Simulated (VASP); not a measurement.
# Sn32O63 (a cell with a defect) in VASP: single point with PBE

Aim: the single point of Sn32O63 (a cell with a defect) with PBE.

Program: VASP 6.6.1. These are calculated values, not measurements. Logs are shortened: lines on timing, memory, paths and dates and some standing lists are left out, and cuts for length are marked.

## 1. The cell of the first run

The cell holds a defect, 95 atoms: a = 11.625 Å, b = 11.625 Å, c = 13.653 Å, α = 54.04°, β = 54.04°, γ = 71.92°.

## 2. Single point, PBE

INCAR

```
ALGO     = Normal         # electronic algorithm
EDIFF    = 1E-6           # SCF threshold, eV
ENCUT    = 520            # plane-wave cutoff, eV
GGA      = PE             # functional
GGA_COMPAT= False        
ISIF     = 2              # what is computed and relaxed
ISMEAR   = -1             # smearing method
LASPH    = True           # aspherical terms in the spheres
LCHARG   = False          # write CHGCAR
LREAL    = Auto         
LWAVE    = False          # write WAVECAR
NBANDS   = 466            # bands
NELM     = 120            # most SCF steps
PREC     = Accurate       # precision mode
SIGMA    = 0.01           # smearing width, eV
```

KPOINTS

```
k-points
0
Gamma
  1 1 1
```

POSCAR

```
Sn32O63
1.0
    0.0000000000      9.6543414900      6.4764427900
    9.6543414900      0.0000000000      6.4764427900
    9.6543414900      9.6543414900      0.0000000000
Sn O
32 63
Direct
    0.1248745685      0.1250901192      0.1278345367
    0.3652940042      0.3655068618      0.3941781988
   -0.0000004618      0.0002062846      0.0024290065
    0.2501799984      0.2503898522      0.2515844155
    0.1220133255      0.1222293941      0.6284050234
    0.3737127159      0.3739270236      0.8724970865
    0.0000003260      0.0002102834      0.5005601736
    0.2487240777      0.2489432537      0.7539747610
    0.1246120304      0.6264620017      0.1252776180
    0.3748807453      0.8755695810      0.3746981884
    0.0007677132      0.5008588903     -0.0009575760
    0.2487637879      0.7514465452      0.2503989986
    0.1246389188      0.6253297225      0.6249382541
    0.3737426830      0.8755966939      0.8761461896
   -0.0007697409      0.4995651607      0.5004560225
    0.2505119014      0.7496939539      0.7496424861
    0.6262528145      0.1248233793      0.1252784016
    0.8753578882      0.3750925925      0.3746968165
    0.5006444215      0.0009840350     -0.0009586578
    0.7512315767      0.2489747418      0.2504012131
    0.6251139283      0.1248497720      0.6249407763
    0.8753832580      0.3739588983      0.8761436605
    0.4993478459     -0.0005596832      0.5004618262
    0.7494777389      0.2507335206      0.7496405609
    0.6347021851      0.6349148356      0.1247776828
    0.8751216922      0.8753335140      0.3775900554
    0.4999969846      0.5002108780     -0.0142552067
    0.7512653182      0.7514798331      0.2514394246
    0.6262824837      0.6264975165      0.6199332227
    0.8779808003      0.8782000799      0.8724410195
    0.4999990395      0.5002058894      0.4995103533
    0.7498189252      0.7500325079      0.7519507206
    0.0289379757      0.2223240292      0.3753673831
    0.2830058472      0.4740444594      0.1294503523
    0.2221134484      0.0291491741      0.3753748428
    0.4738329191      0.2832184684      0.1294547320
   -0.0000053689      0.0002153608      0.1558463449
    0.2490171806      0.2492314884      0.4065910767
    0.0000022716      0.0002072570      0.3484457302
    0.2523777825      0.2525881542      0.0957407301
    0.0276592532      0.2213473470      0.8771313024
    0.2785501071      0.4710813121      0.6215022692
    0.2211365632      0.0278776028      0.8771247745
    0.4708650839      0.2787593870      0.6215124761
   -0.0000049714      0.0002120295      0.6530375999
    0.2483049526      0.2485128383      0.9055981916
    0.0000001337      0.0002140271      0.8483345775
    0.2439677549      0.2441812340      0.6064699480
    0.0281256912      0.7207789402      0.3770148359
    0.2794326819      0.9720852058      0.1257110562
    0.2256569486      0.5273269282      0.3704421231
    0.4728855891      0.7745566044      0.1232223905
    0.0017558866      0.5000476660      0.1523828500
    0.2506452241      0.7495641825      0.4029089314
   -0.0000207180      0.5003056900      0.3466394909
    0.2490406366      0.7511683068      0.0977046079
    0.0287664414      0.7223588534      0.8749165295
    0.2778491147      0.9714406980      0.6258316811
    0.2224049260      0.5279393846      0.8739609951
    0.4722678282      0.7778043584      0.6241052399
   -0.0017626674      0.5003774325      0.6539772184
    0.2531971623      0.7470111635      0.9035725678
    0.0000166605      0.5001152954      0.8467163879
    0.2508783317      0.7493310749      0.5962489435
    0.5271128714      0.2258652924      0.3704514016
    0.7743404300      0.4730941976      0.1232255002
    0.7205630491      0.0283344795      0.3770195266
    0.9718707231      0.2796451573      0.1257137172
    0.4998322131      0.0019731924      0.1523830630
    0.7493499175      0.2508540849      0.4029115817
    0.5000965839      0.0001894690      0.3466406077
    0.7509532985      0.2492561081      0.0977059300
    0.5277265691      0.2226208296      0.8739563954
    0.7775919261      0.4724850471      0.6240949745
    0.7221427459      0.0289867179      0.8749191579
    0.9712258441      0.2780647406      0.6258352311
    0.5001554987     -0.0015449026      0.6539804941
    0.7467930947      0.2534172384      0.9035726000
    0.4999011508      0.0002283347      0.8467184000
    0.7491187156      0.2510886837      0.5962484452
    0.5291273791      0.7216569268      0.3709252044
    0.7788592186      0.9725423405      0.1259284367
    0.7214468318      0.5293400991      0.3709189201
    0.9723301658      0.7790683052      0.1259399762
    0.4999949538      0.5002081222      0.3389541354
    0.7516948229      0.7519012585      0.4022128788
    0.7560340474      0.7562368577      0.0944133921
    0.5261631091      0.7172052431      0.8862881714
    0.7778850628      0.9712729808      0.6264242849
    0.7169858725      0.5263784652      0.8863020386
    0.9710607681      0.7780980475      0.6264254008
    0.4999966028      0.5002174360      0.6509743891
    0.7509740330      0.7511964200      0.9046367631
    0.4999999981      0.5002047764      0.8402739102
    0.7476251496      0.7478318959      0.6004990092
```

Potentials or basis: VASP PAW PBE potentials, release 64 (Sn_d, O).

The run is started by

```bash
cat potpaw_PBE.64/Sn_d/POTCAR potpaw_PBE.64/O/POTCAR > POTCAR
mpirun -np 1 vasp_gam > vasp.out
```

OUTCAR:

```text
EDIFF = 1E-6
   ENCUT = 520
   GGA = PE
   ISIF = 2
   ISMEAR = -1
   LASPH = True
   LREAL = Auto
   NELM = 120
   PREC = Accurate

 ion  position               nearest neighbor table
   1  0.125  0.125  0.128-  39 2.08  37 2.09  46 2.09  68 2.10  50 2.10  40 2.10   6 3.22  26 3.24
                             7 3.75
   2  0.365  0.366  0.394-  48 2.00  85 2.05  38 2.07  51 2.07  65 2.07   5 3.15  25 3.49   8 3.65
                            31 3.71  15 3.73  23 3.73
   3  1.000  0.000  0.002-  43 2.08  84 2.08  82 2.08  41 2.08  37 2.09  47 2.10  28 3.22   8 3.22
[... 43 lines left out ...]
  25  0.635  0.635  0.125-  87 2.00  85 2.05  93 2.07  52 2.07  66 2.07  30 3.15   2 3.49  28 3.65
                            31 3.71  11 3.73  19 3.73
  26  0.875  0.875  0.378-  39 2.08  37 2.09  86 2.09  49 2.10  67 2.10  95 2.10  29 3.22   1 3.24
                             7 3.75
  27  0.500  0.500  0.986-  94 1.99  90 2.07  34 2.07  36 2.07  88 2.07   4 3.24  32 3.24  29 3.66
                             6 3.66
  28  0.751  0.751  0.251-  86 2.06  87 2.08  82 2.08  84 2.08  81 2.10  83 2.10   3 3.22  31 3.25
                            25 3.65  29 3.70
  29  0.626  0.626  0.620-  86 2.06  94 2.08  60 2.08  74 2.08  92 2.09  95 2.10  26 3.22   6 3.27
                            27 3.66  28 3.70  31 3.74
  30  0.878  0.878  0.872-  45 2.07  47 2.07  87 2.09  93 2.09  75 2.09  57 2.09  25 3.15   5 3.16

  31  0.500  0.500  0.500-  92 2.07  44 2.09  83 2.09  42 2.09  81 2.09  85 2.19   8 3.25  28 3.25
                            25 3.71   2 3.71   6 3.74  29 3.74
  32  0.750  0.750  0.752-  89 2.08  91 2.08  95 2.10  93 2.10  90 2.11  88 2.11   7 3.24  27 3.24

  33  0.029  0.222  0.375-   4 2.08  18 2.09   7 2.09
  34  0.283  0.474  0.129-  27 2.07   4 2.11   9 2.12
  35  0.222  0.029  0.375-   4 2.08  10 2.09   7 2.09
  36  0.474  0.283  0.129-  27 2.07   4 2.11  17 2.12
  37  1.000  0.000  0.156-   1 2.09  26 2.09   3 2.09
  38  0.249  0.249  0.407-   2 2.07   5 2.09   4 2.10
[... 55 lines left out ...]
  94  0.500  0.500  0.840-  27 1.99  29 2.08   6 2.08
  95  0.748  0.748  0.600-  32 2.10  29 2.10  26 2.10

  LATTYP: Found a body centered tetragonal cell.
 ALAT       =    13.6533006709
 C/A-ratio  =     0.9486999439

  Lattice vectors:

 A1 = (   0.0000000000,  -9.6543414900,  -6.4764427900)
 A2 = (   0.0000000000,   9.6543414900,  -6.4764427900)
 A3 = (   9.6543414900,   0.0000000000,   6.4764427900)

Analysis of symmetry for initial positions (statically):
=====================================================================
 Subroutine PRICEL returns:
 Original cell was already a primitive cell.

 Routine SETGRP: Setting up the symmetry group for a
 body centered tetragonal supercell.

 Subroutine GETGRP returns: Found  1 space group operations
 (whereof  1 operations were pure point group operations)
 out of a pool of 16 trial point group operations.

The static configuration has the point symmetry C_1 .

Analysis of symmetry for dynamics (positions and initial velocities):
=====================================================================
 Subroutine PRICEL returns:
 Original cell was already a primitive cell.

 Routine SETGRP: Setting up the symmetry group for a
 body centered tetragonal supercell.

 Subroutine GETGRP returns: Found  1 space group operations
 (whereof  1 operations were pure point group operations)
 out of a pool of 16 trial point group operations.

[... 249 lines left out ...]
   NGXF,Y,Z  is equivalent  to a cutoff of  25.74, 25.74, 26.30 a.u.
 SYSTEM =  unknown system
   PREC   = accura    normal or accurate (medium, high low for compatibility)
   ISTART =      0    job   : 0-new  1-cont  2-samecut
   ICHARG =      2    charge: 1-file 2-atom 10-const
   ISPIN  =      1    spin polarized calculation?
   LNONCOLLINEAR =      F non collinear calculations
   LSORBIT =      F    spin-orbit coupling
   LASPH  =      T    aspherical Exc in radial PAW
   ENCUT  =  520.0 eV  38.22 Ry    6.18 a.u.  21.62 21.62 25.39*2*pi/ulx,y,z
   NELM   =    120;   NELMIN=  2; NELMDL= -5     # of ELM steps
   EDIFF  = 0.1E-05   stopping-criterion for ELM
   LREAL  =      T    real-space projection
   EDIFFG = 0.1E-04   stopping-criterion for IOM
   NSW    =      0    number of steps for IOM
   IBRION =     -1    ionic relax: 0-MD 1-quasi-New 2-CG
   NFREE  =      0    steps in history (QN), initial steepest desc. (CG)
   ISIF   =      2    stress and relaxation
   ISYM   =      2    0-nonsym 1-usesym 2-fastsym
   POTIM  = 0.5000    time-step for ionic-motion
   TEBEG  =    0.0;   TEEND  =   0.0 temperature during run
   PSTRESS=    0.0 pullay stress
   NELECT =     826.0000    total number of electrons
   NUPDOWN=      -1.0000    fix difference up-down
   EMIN   =  10.00;   EMAX   =-10.00  energy-range for DOS
   EFERMI =   0.00;   METHOD = LEGACY
   ISMEAR =    -1;   SIGMA  =   0.01  broadening in eV -4-tet -1-fermi 0-gaus
   EFERMI_NEDOS =   21; number of points for ismear=-14 and -15
   IALGO  =     38    algorithm
   IMIX   =      4    mixing-type and parameters
     AMIX     =   0.40;   BMIX     =  1.00
     AMIX_MAG =   1.60;   BMIX_MAG =  1.00
  volume/ion in A,a.u.               =      12.71        85.76
  Fermi-wavevector in a.u.,A,eV,Ry     =   1.442550  2.726024 28.313054  2.080951
  Thomas-Fermi vector in A             =   2.561058
   LORBIT       =      0    0 simple, 1 ext, 2 COOP (PROOUT), +10 PAW based schemes
   GGA     = PE    functional components
   LHFCALC =     F    Hartree Fock is set to
   AEXX    =    0.0000 exact exchange contribution
   IVDW    =     0    specifies the selected vdW correction
   LEPSILON=     F    determine dielectric tensor
   LRPA    =     F    only Hartree local field effects (RPA)
 non-spin polarized calculation
  energy-cutoff  :      520.00
  volume of cell :     1207.29
 maximum number of plane-waves:     16259
 NGX is ok and might be reduce to    90
   NGX = 43   NGY = 43   NGZ = 51

 number of electron     825.9999952 magnetization

 Free energy of the ion-electron system (eV)
  ---------------------------------------------------
  ext. energy  EPLUGINS =         0.00000000
  ---------------------------------------------------
  free energy    TOTEN  =      -588.92425837 eV

  energy without entropy =     -588.92425837  energy(sigma->0) =     -588.92425837

 E-fermi :   6.2035     XC(G=0): -10.9341

 val. band max:        5.9177505157   @ k =   0.0000   0.0000   0.0000
 cond. band min:       7.9190112607   @ k =   0.0000   0.0000   0.0000
 fundamental gap:      2.0012607450
 Fermi energy:         6.2035061025

 k-point     1 :       0.0000    0.0000    0.0000
  band No.  band energies     occupation
      1     -15.6413      2.00000
      2     -15.6220      2.00000
      3     -15.5437      2.00000
      4     -15.5337      2.00000
      5     -15.5096      2.00000
      6     -15.4320      2.00000
[... 417 lines left out ...]
    424       9.5237      0.00000
    425       9.5513      0.00000
 [bands above 425 left out]

------------------------ aborting loop because EDIFF is reached ----------------------------------------

  FORCE on cell =-STRESS in cart. coord.  units (eV):
  Direction    XX          YY          ZZ          XY          YZ          ZX
  --------------------------------------------------------------------------------------
  -------------------------------------------------------------------------------------
  Total       16.1288535     16.1348036     27.3280246      4.6709967      0.0581025      0.0583781
  in kB       21.4043596     21.4122558     36.2666115      6.1988096      0.0771070      0.0774727
  external PRESSURE =      26.3610756 kB  Pullay stress =       0.0000000 kB

 VOLUME and BASIS-vectors are now :
 -----------------------------------------------------------------------------
  energy-cutoff  :      520.00
  volume of cell :     1207.29
      direct lattice vectors                 reciprocal lattice vectors
     0.000000000  9.654341490  6.476442790    -0.051790171  0.051790171  0.077202875
     9.654341490  0.000000000  6.476442790     0.051790171 -0.051790171  0.077202875
     9.654341490  9.654341490  0.000000000     0.051790171  0.051790171 -0.077202875

 POSITION                                       TOTAL-FORCE (eV/Angst)
 -----------------------------------------------------------------------------------
      2.44182      2.43974      1.61888        -0.005018     -0.000259     -0.001736
      7.33426      7.33220      4.73299        -0.011748     -0.016738      0.038945
      0.02544      9.67779      6.47778        -0.002705     -0.006903      0.006741
      4.84623      4.84420      3.24191         0.006073      0.006826      0.000239
      7.24688      7.24480      1.58182         0.011353      0.010878      0.006573
     12.03340     12.03134      4.84205         0.001358      0.000338      0.011692
[... 87 lines left out ...]
     12.94144     12.93946      6.47777        -0.007737     -0.006806     -0.003223
     13.01725     13.01525      9.68524         0.012090      0.011901     -0.002867
 -----------------------------------------------------------------------------------
    total drift:                                0.023312      0.018577      0.014269

  FREE ENERGIE OF THE ION-ELECTRON SYSTEM (eV)
  ---------------------------------------------------
  free  energy   TOTEN  =      -588.9242583748 eV

  energy  without entropy=     -588.9242583748  energy(sigma->0) =     -588.92425837
```

It took 32 min on 1 thread of Intel Xeon 8259CL, shared host; peak memory 1.6 GiB.

Results:

```
Free energy            : -588.9243 eV
Pressure               : 2.6 GPa
Largest force          : 0.048 eV/Å
Band gap on the k mesh : 2.00 eV
```

Forces on the atoms (eV/Å):
```
Sn  -0.005  0.000 -0.002
Sn  -0.012 -0.017  0.039
Sn  -0.003 -0.007  0.007
Sn   0.006  0.007  0.000
Sn   0.011  0.011  0.007
Sn   0.001  0.000  0.012
Sn   0.000  0.002 -0.001
Sn  -0.006 -0.006  0.001
Sn  -0.003 -0.001 -0.003
Sn   0.004 -0.004  0.002
Sn   0.000  0.000 -0.001
Sn  -0.005  0.000  0.001
Sn   0.008 -0.001 -0.004
Sn   0.001 -0.004  0.003
Sn  -0.001 -0.001  0.003
Sn   0.003  0.004  0.000
Sn  -0.002 -0.001 -0.002
Sn  -0.006  0.003  0.000
Sn  -0.003  0.000 -0.001
Sn   0.001 -0.003  0.002
Sn  -0.001  0.003 -0.003
Sn  -0.004  0.001  0.003
Sn  -0.002 -0.004  0.004
Sn   0.003  0.002 -0.001
Sn  -0.018 -0.019 -0.040
Sn   0.001  0.004  0.002
Sn   0.028  0.028  0.004
Sn  -0.007 -0.003  0.001
Sn   0.003  0.002 -0.015
Sn   0.007  0.006 -0.006
Sn  -0.005 -0.006  0.001
Sn   0.008  0.007 -0.001
O    0.012 -0.016  0.000
O    0.021 -0.012 -0.009
O   -0.016  0.011  0.001
O   -0.012  0.021 -0.009
O   -0.012 -0.010 -0.002
O   -0.020 -0.020 -0.005
O    0.012  0.012 -0.002
O    0.014  0.012  0.003
O    0.013 -0.014 -0.003
O    0.007 -0.015 -0.004
O   -0.013  0.012 -0.001
O   -0.016  0.008 -0.004
O   -0.017 -0.017  0.000
O   -0.008 -0.010 -0.008
O    0.019  0.019 -0.002
O    0.018  0.018 -0.019
O    0.012 -0.012 -0.002
O    0.010 -0.010  0.001
O   -0.004 -0.005  0.006
O   -0.003 -0.005 -0.005
O   -0.010 -0.010 -0.002
O   -0.011 -0.008  0.000
O    0.007  0.009  0.001
O    0.009  0.013  0.001
O    0.009 -0.013 -0.001
O    0.011 -0.011  0.001
O   -0.007  0.010  0.004
O   -0.010  0.013 -0.001
O   -0.010 -0.008  0.001
O   -0.014 -0.009 -0.001
O    0.008  0.008  0.000
O    0.009  0.012  0.000
O   -0.004 -0.005  0.006
O   -0.004 -0.003 -0.004
O   -0.012  0.012 -0.001
O   -0.010  0.012  0.001
O   -0.010 -0.010 -0.001
O   -0.006 -0.012  0.000
O    0.008  0.008  0.002
O    0.012  0.009 -0.001
O    0.011 -0.007  0.002
O    0.013 -0.010 -0.002
O   -0.014  0.010 -0.001
O   -0.011  0.010  0.001
O   -0.008 -0.009  0.001
O   -0.009 -0.014 -0.001
O    0.007  0.009  0.000
O    0.012  0.010 -0.001
O    0.008 -0.013  0.004
O    0.009 -0.010  0.001
O   -0.014  0.009  0.004
O   -0.009  0.010  0.001
O    0.025  0.024 -0.002
O   -0.006 -0.008  0.007
O    0.017  0.017  0.020
O    0.021 -0.012  0.008
O    0.011 -0.013  0.000
O   -0.012  0.022  0.008
O   -0.013  0.011 -0.001
O   -0.007 -0.007  0.001
O   -0.021 -0.021  0.004
O   -0.008 -0.007 -0.003
O    0.012  0.012 -0.003
```

Stress tensor (GPa, compression positive):
```
2.14 0.62 0.01
0.62 2.14 0.01
0.01 0.01 3.63
```

Caveat: the k points lie up to 0.67 Å⁻¹ apart; spin-orbit coupling is left out, which moves the levels of the heavy elements.
